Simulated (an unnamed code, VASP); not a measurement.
## Two plane-wave programs on Sr2SO

```
Sr S O
1.0
     4.04324    0.00000    0.00000
     0.00000    4.04324    0.00000
     0.00000    0.00000    5.71800
Sr S O
2 1 1
Direct
  0.00000 0.00000 0.00000
  0.50000 0.50000 0.50000
  0.00000 0.00000 0.50000
  0.50000 0.50000 0.00000
```

Alike in both runs: task single point; functional PBE; k mesh 4 × 4 × 4; no spin polarisation.

|  | VASP | unnamed code |
| --- | --- | --- |
| version | VASP 6.6.1 | unnamed code |
| potentials or method | VASP PAW PBE potentials, release 64 (Sr_sv, S, O), cutoff 520 eV | plane waves, PAW |
| occupations | gaussian, width 0.01 eV | fixed |
| valence electrons in the cell | 32 | 32 |

VASP gave:

- pressure (GPa): 0.0

Estimate the unnamed code's values.

pressure (GPa): -0.2.
